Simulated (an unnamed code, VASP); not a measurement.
## SnTe: VASP beside the unnamed code

```
CELL_PARAMETERS angstrom
0.00000 3.20491 3.20491
3.20491 0.00000 3.20491
3.20491 3.20491 0.00000
ATOMIC_POSITIONS crystal
Sn 0.00000 0.00000 0.00000
Te 0.50000 0.50000 0.50000
```

Alike in both runs: task single point; functional PBE; k mesh 10 × 10 × 10; occupations gaussian, width 0.01 eV; no spin polarisation.

```csv
,VASP,unnamed code
version,VASP 6.6.1,unnamed code
potentials or method,"VASP PAW PBE potentials, release 64 (Sn_d, Te)","scalar-relativistic, plane waves, PAW"
plane-wave cutoff (eV),500,420
valence electrons in the cell,20,30
```

```csv
,VASP,unnamed code,unnamed code less VASP
gap on the k mesh at the Fermi level (eV),0.05,0.05,+0.001
least direct gap on the mesh (eV),0.05,0.05,+0.001
pressure (GPa),0.0,0.0,+0.06
```

The functional is the same, so the differences come from potentials, cutoffs and numerics. VASP's potentials hold 20 valence electrons a cell and the unnamed code's 30, so a difference there can come from the potentials and not from the codes.

Spin-orbit coupling is off throughout.

Run times:

|  | VASP | unnamed code |
| --- | --- | --- |
| wall time | not given | 2 s |
| run on | 1 core | 4 threads |
| processor | Intel Xeon 8259CL | Intel Xeon at 2.7 GHz |
| launch command | `mpirun -np 1 vasp_std > vasp.out` | `dft run input.yaml --threads 4 --pin off --max-ram 6144MiB --backend cpu --events-out ev --progress --plain --runs-dir out` |

Each time is that of a single run on a shared host, so it is rough. A time includes anything else that the run computed. The unnamed code was a development build.
